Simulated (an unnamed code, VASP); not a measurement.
One calculation of SrSc, two programs

```
CELL_PARAMETERS angstrom
0.00000 3.75378 3.75378
3.75378 0.00000 3.75378
3.75378 3.75378 0.00000
ATOMIC_POSITIONS crystal
Sr 0.00000 0.00000 0.00000
Sc 0.75000 0.75000 0.75000
```

Alike in both runs: task single point; functional PBE; k mesh 4 × 4 × 4; occupations gaussian, width 0.1 eV; no spin polarisation.

|  | VASP | unnamed code |
| --- | --- | --- |
| version | VASP 6.6.1 | unnamed code |
| potentials or method | VASP PAW PBE potentials, release 64 (Sr_sv, Sc_sv) | scalar-relativistic, plane waves, PAW |
| plane-wave cutoff (eV) | 500 | 420 |
| valence electrons in the cell | 21 | 21 |

|  | VASP | unnamed code | unnamed code less VASP |
| --- | --- | --- | --- |
| gap on the k mesh at the Fermi level (eV) | none | none | - |
| pressure (GPa) | 0.9 | 0.9 | -0.01 |

A gap of «none» marks a metal or a gap that the smearing closes.

The k mesh is coarse, so the values compare programs but aren't converged.

How long it took:

- unnamed code: 1.2 s of wall time on 1 thread of an Arm Neoverse V2, started by `dft run input.yaml --threads 1 --pin off --max-ram 2048MiB --backend cpu --events-out ev --progress --plain --runs-dir out`.

Each run was timed once on a shared host, so it is rough. A run may also have computed things that aren't shown. The unnamed code was a development build. These times show the scale of the cost.
